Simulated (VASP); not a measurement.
# Mn3Sb: single point with r2SCAN

The system is Mn3Sb.

```
CELL_PARAMETERS angstrom
4.00170 0.00000 0.00000
0.00000 4.00170 0.00000
0.00000 0.00000 4.00170
ATOMIC_POSITIONS crystal
Mn 0.00000 0.50000 0.50000
Mn 0.50000 0.00000 0.50000
Mn 0.50000 0.50000 0.00000
Sb 0.00000 0.00000 0.00000
```

```json
{
 "Program": "VASP 6.6.1",
 "Task": "single point",
 "Functional": "r2SCAN",
 "Potentials or basis": "VASP PAW PBE potentials, release 64 (Mn_pv, Sb)",
 "Cutoff": "550 eV",
 "k mesh": "4 × 4 × 4",
 "Occupations": "gaussian, width 0.1 eV",
 "Spin": "collinear spin, ferromagnetic start",
 "Starting moments": "[4.0, 4.0, 4.0, 0.0] μB",
 "Dipole correction": "no",
 "Further INCAR settings": "ALGO = Normal; EDIFF = 1e-06; NBANDS = 34"
}
```

```json
{
  "Pressure": "3.6 GPa",
  "Net moment": "10.96 μB per cell",
  "Site moments": "Mn +3.62; Sb -0.12 μB",
  "Valence electrons inside the program's atomic spheres": "Mn 11.58; Sb 2.52"
}
```

Levels at points of the mesh, in eV from the Fermi level:
Spin up:
| k point | band 25 | band 26 | band 27 | band 28 | band 29 | band 30 | band 31 | band 32 |
| --- | --- | --- | --- | --- | --- | --- | --- | --- |
| (0.00, 0.00, 0.00) | -1.64 | -0.96 | -0.96 | -0.96 | 1.25 | 4.61 | 4.61 | 7.45 |
| (0.50, 0.00, 0.00) | -1.72 | -0.96 | 1.44 | 1.44 | 1.97 | 3.91 | 3.91 | 4.59 |
| (0.50, 0.50, 0.00) | -2.13 | -1.81 | -0.63 | -0.63 | 3.12 | 3.77 | 6.17 | 6.17 |
| (0.50, 0.50, 0.50) | -1.29 | -1.29 | -1.29 | -1.18 | -0.77 | 2.54 | 2.54 | 2.54 |
Spin down:
| k point | band 13 | band 14 | band 15 | band 16 | band 17 | band 18 | band 19 | band 20 | band 21 | band 22 |
| --- | --- | --- | --- | --- | --- | --- | --- | --- | --- | --- |
| (0.00, 0.00, 0.00) | -2.40 | -2.40 | -1.33 | -1.33 | -0.60 | -0.60 | -0.60 | 2.03 | 2.03 | 2.03 |
| (0.50, 0.00, 0.00) | -2.97 | -1.74 | -0.12 | -0.08 | 0.34 | 0.34 | 1.32 | 1.45 | 1.98 | 1.98 |
| (0.50, 0.50, 0.00) | -3.13 | -2.96 | -0.27 | 0.34 | 0.34 | 0.72 | 0.72 | 1.94 | 2.08 | 2.22 |
| (0.50, 0.50, 0.50) | -4.62 | -2.26 | -2.26 | -2.26 | -1.04 | 1.37 | 1.37 | 1.37 | 2.42 | 2.42 |

Wall time 4.9 min on 1 thread of Intel Xeon 8481C, on a shared host, peak memory 0.23 GiB.

Caveat: the k points lie up to 0.39 Å⁻¹ apart; the PAW data sets were made with another functional, which shifts forces and pressure a little; spin-orbit coupling is left out, which moves the levels of the heavy elements; the run started ferromagnetic, and an antiferromagnetic order may lie lower in energy.
